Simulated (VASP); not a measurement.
Si6H24C5O5: single point with PBE+D3(BJ)

System: Si6H24C5O5.

```xyz
40
Lattice="9.4429 0.0000 0.0000 0.0000 9.4429 0.0000 0.0000 0.0000 9.4429" Properties=species:S:1:pos:R:3 pbc="T T T"
O     5.1764    5.5256    0.1821
O     0.2796    3.2823    0.1285
O     8.3657    1.1055    3.6652
O     5.1182   -0.3995    5.1245
O     7.6263    2.8513    7.1159
C     5.1307    6.1131    1.1571
C     0.3462    3.5084    1.2660
C     8.8498    0.6084    4.5813
C     4.2429    0.2724    4.9412
C     7.0188    1.9572    7.4533
Si    5.5711    1.8293    1.4480
Si    8.8264    7.3601    8.7627
Si    7.1895    5.4618    4.3292
Si    1.9126    7.2730    3.4087
Si    2.5774    3.8055    5.7162
Si    2.7423    9.4563    8.3792
H     5.3608    1.9977    2.9939
H     6.8081    2.6446    1.0769
H     5.6935    0.3790    1.1898
H     4.2464    2.2029    1.0596
H     8.6268    8.4612    9.7748
H     7.6854    6.4563    8.7852
H     8.8112    8.1178    7.4931
H    10.1931    6.7159    9.0126
H     8.5435    5.2483    5.2621
H     6.1247    4.4082    4.7151
H     6.8670    6.7913    4.7635
H     7.5152    4.9446    2.9947
H     1.4743    5.8487    3.1360
H     3.2106    7.3491    4.0617
H     1.8594    8.0326    2.1712
H     1.0970    7.8751    4.4718
H     2.6779    4.2110    4.2335
H     1.8817    4.8278    6.5804
H     1.4008    2.9203    5.8100
H     3.8159    3.3647    6.3194
H     3.3161    9.6664    9.7715
H     3.2118    8.0600    7.9368
H     1.2693    9.5110    8.4939
H     3.3557   10.4388    7.4497
```

```json
{
  "Program": "VASP 6.6.1",
  "Task": "single point",
  "Functional": "PBE",
  "Dispersion": "D3(BJ)",
  "Potentials or basis": "VASP PAW PBE potentials, release 64 (O, C, Si, H)",
  "Cutoff": "520 eV",
  "k mesh": "1 × 1 × 1",
  "Occupations": "fermi-dirac, width 0.02 eV",
  "Spin": "no spin polarisation",
  "Dipole correction": "no",
  "Further INCAR settings": "LREAL = Auto; ALGO = Normal; EDIFF = 1e-06; NBANDS = 75"
}
```

```yaml
Pressure: -0.1 GPa
Largest_force: 3.424 eV/Å
Band_gap_on_the_k_mesh: 5.09 eV
Dispersion_energy_per_atom: -0.039 eV
```

Forces in eV/Å, atoms in the order of the input:
```
O   -0.015 -0.231 -0.360
O    0.139  0.373  1.890
O    0.275 -0.276  0.426
O    2.503 -1.814  0.549
O    0.655  0.932 -0.351
C   -0.042  0.228  0.381
C   -0.103 -0.382 -1.877
C   -0.299  0.315 -0.412
C   -2.412  1.889 -0.550
C   -0.680 -0.950  0.371
Si   0.846 -0.001  2.159
Si   0.844  0.869  0.301
Si   1.453 -2.376  1.992
Si  -0.410 -0.798  0.384
Si  -1.555  0.820 -0.693
Si   0.835 -0.868  0.534
H    0.458 -0.145 -0.885
H   -0.686 -0.272 -0.121
H    0.286 -0.147 -0.156
H   -0.787  0.703 -0.919
H    0.005 -0.339  0.077
H   -0.314 -0.561  0.087
H    0.097 -0.124 -0.356
H   -0.675  0.107 -0.142
H   -1.476 -0.024 -1.088
H    0.418  0.744  0.115
H   -0.552  1.059 -0.402
H    0.179  0.611 -0.645
H    0.143  0.419  0.058
H    0.773 -0.244 -0.100
H    0.017  0.435 -0.543
H   -0.606  0.155  0.072
H    0.199 -0.120  0.872
H    0.627  0.445 -0.209
H    0.139 -0.894 -0.148
H    0.626 -0.345  0.227
H   -0.246 -0.053 -0.472
H   -0.336  0.589  0.133
H   -0.151  0.126 -0.192
H   -0.175  0.146 -0.007
```

Stress tensor (GPa, compression positive):
```
 0.11 -0.35 -0.05
-0.35  0.45 -0.39
-0.05 -0.39 -0.98
```

Levels at points of the mesh, in eV from the valence-band top:
```
           k point  band 46  band 47  band 48  band 49  band 50  band 51  band 52  band 53
(0.00, 0.00, 0.00)    -0.40    -0.12    -0.05     0.00     5.09     5.12     5.19     5.23
```

Wall time 2.2 min on 1 thread of Intel Xeon 8481C (shared host), peak memory 0.66 GiB.

Caveat: the k points lie up to 0.67 Å⁻¹ apart; the atoms stand as in a frame of molecular dynamics.
